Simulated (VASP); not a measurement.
Input of a VASP 6.6.1 run:

INCAR

```
SYSTEM = La3InB
ALGO = Normal
EDIFF = 1E-7
ENCUT = 520
GGA = PE
ISIF = 2
ISMEAR = -1
LASPH = .True.
LCHARG = .False.
LREAL = .False.
LWAVE = .False.
NBANDS = 32
NELM = 60
PREC = Accurate
SIGMA = 0.05
```

The input KPOINTS:

```
k-points
0
Gamma
  5 5 5
  0 0 0
```

Contents of POSCAR:

```
La3InB
1.0
    5.2201644145      0.0000000000      0.0000000000
    0.0000000000      5.2201644145      0.0000000000
    0.0000000000      0.0000000000      5.2201644145
La In B
3 1 1
Direct
    0.0000000000      0.5000000000      0.5000000000
    0.5000000000      0.5000000000      0.0000000000
    0.5000000000      0.0000000000      0.5000000000
    0.0000000000      0.0000000000      0.0000000000
    0.5000000000      0.5000000000      0.5000000000
```

Potentials or basis: VASP PAW PBE potentials, release 64 (La, In_d, B).

The run is started by

```sh
$ cat potpaw_PBE.64/La/POTCAR potpaw_PBE.64/In_d/POTCAR potpaw_PBE.64/B/POTCAR > POTCAR
$ mpirun -np 1 vasp_std > vasp.out
```

(1) Predict the band gap on the k mesh.

(2) Predict the pressure.

## Answers

(1) zero (an odd number of electrons rules out a gap without spin polarisation).

(2) 3.5 GPa.

Caveat: the cell stands under pressure; spin-orbit coupling is left out, which moves the levels of the heavy elements.

Run time: the PBE single point behind this (5 atoms in its input) took 81 s of wall time on one MPI rank of Intel Xeon 8481C. The host was shared with other jobs, which can slow a run.
